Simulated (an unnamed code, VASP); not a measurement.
# One calculation of SiSeS, two programs

```
Si S Se
1.0
     3.39239    0.00000    0.00000
    -1.69620    2.93790    0.00000
     0.00000    0.00000   29.17166
Si S Se
1 1 1
Direct
  0.00000 0.00000 0.31020
  0.33333 0.66667 0.35447
  0.66667 0.33333 0.26089
```

Alike in both runs: task single point; functional r2SCAN; k mesh 12 × 12 × 1; no spin polarisation.

|  | VASP | unnamed code |
| --- | --- | --- |
| version | VASP 6.6.1 | unnamed code |
| potentials or method | VASP PAW PBE potentials, release 64 (Si, S, Se) | plane waves, PAW |
| plane-wave cutoff (eV) | 520 | 500 |
| occupations | gaussian, width 0.01 eV | fixed |
| valence electrons in the cell | 16 | 26 |

The unnamed code gave:

- gap on the k mesh at the Fermi level (eV): 1.06
- rms of the force components (eV/Å): 0.000

Q: Which values does VASP return?

A: gap on the k mesh at the Fermi level (eV): 1.06; rms of the force components (eV/Å): 0.010.

VASP's potentials were made for PBE, not for r2SCAN. Atom by atom the forces differ by 0.010 eV/Å (rms over components). VASP's potentials hold 16 valence electrons a cell and the unnamed code's 26, so a difference there can come from the potentials and not from the codes.

Time and hardware:

|  | VASP | unnamed code |
| --- | --- | --- |
| wall time | not given | 23 s |
| run on | 1 core | 2 threads |
| processor | AMD EPYC 7R13 | Arm Neoverse V1 |
| launch command | `mpirun -np 1 vasp_std > vasp.out` | `dft run input.yaml --threads 2 --pin off --max-ram 2764MiB --backend cpu --events-out ev --progress --plain --runs-dir out` |

Each time is that of a single run on a host shared with other jobs, which can slow it. A run may also have computed things that aren't shown. The unnamed code was a development build. These times show the scale of the cost.
